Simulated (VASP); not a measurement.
The system is In2C.

```
In C
1.0
    -3.59840    0.01128   -0.10447
    -0.14691    0.00603   -5.05085
     0.01955   -6.32850    0.00743
In C
4 2
Direct
  0.01535 0.27078 0.66816
  0.52430 0.22539 0.16978
  0.50156 0.73275 0.81850
  0.99360 0.76000 0.33090
  0.00118 0.00992 0.01769
  0.46400 0.00116 0.49497
```

```yaml
Program: VASP 6.6.1
Task: relaxation of cell and atoms
Functional: PBE
Potentials_or_basis: VASP PAW PBE potentials, release 64 (In_d, C)
Cutoff: 600 eV
k_mesh: 6 × 4 × 4
Occupations: gaussian, width 0.2 eV
Spin: no spin polarisation
```

At the start: pressure -1.6 GPa; volume 19.15 Å³/atom.

How do energy, volume and symmetry change on relaxing?

Over 16 steps the energy falls by 71.0 meV/atom and the volume is 18.33 Å³/atom (-4.3 %); space group P1 (No. 1, to 0.1 Å) before, P-3m1 (No. 164, to 0.1 Å).

The path:
| step | energy change (eV) | largest force (eV/Å) | pressure (GPa) | volume (Å³) |
| --- | --- | --- | --- | --- |
| 1 | 0.0000 | 1.2416 | -1.57 | 114.92 |
| 2 | -0.2848 | 0.6496 | -0.63 | 111.78 |
| 3 | -0.3425 | 0.5753 | 0.77 | 109.59 |
| 4 | -0.3996 | 0.3145 | -0.26 | 110.57 |
| 5 | -0.4076 | 0.2421 | -0.69 | 111.13 |
| 6 | -0.4175 | 0.1563 | 0.40 | 109.70 |
| 7 | -0.4175 | 0.1562 | 0.38 | 109.70 |
| 8 | -0.4216 | 0.0828 | 0.00 | 110.13 |
| 9 | -0.4219 | 0.0922 | -0.13 | 110.27 |
| 10 | -0.4234 | 0.0693 | -0.01 | 110.07 |
| 11 | -0.4241 | 0.0607 | 0.14 | 109.85 |
| 12 | -0.4252 | 0.0365 | -0.09 | 110.14 |
| 13 | -0.4252 | 0.0418 | -0.18 | 110.24 |
| 14 | -0.4256 | 0.0399 | 0.10 | 109.88 |
| 15 | -0.4257 | 0.0264 | 0.03 | 109.98 |
| 16 | -0.4258 | 0.0194 | 0.03 | 110.00 |

Final structure:
```yaml
crystal:
  lattice:
    - [-3.55132, 0.00091, 0.00253]
    - [0.00322, 0.00486, -5.01069]
    - [0.00095, -6.18172, 0.00635]
  atoms:
    - { symbol: In, position: [0.00063, 0.24687, 0.66777] }
    - { symbol: In, position: [0.50110, 0.24780, 0.16754] }
    - { symbol: In, position: [0.49873, 0.75235, 0.83240] }
    - { symbol: In, position: [0.99956, 0.75283, 0.33212] }
    - { symbol: C, position: [0.00024, 0.00040, 0.99996] }
    - { symbol: C, position: [0.49974, 0.99976, 0.50021] }
```

Time and hardware: the PBE cell relaxation behind this (6 atoms in its input) took 20 min (wall time) on one MPI rank of Intel Xeon 6975P-C (Granite Rapids). The command was `mpirun -np 1 vasp_std > vasp.out`. The host was shared with other jobs, which can slow a run.
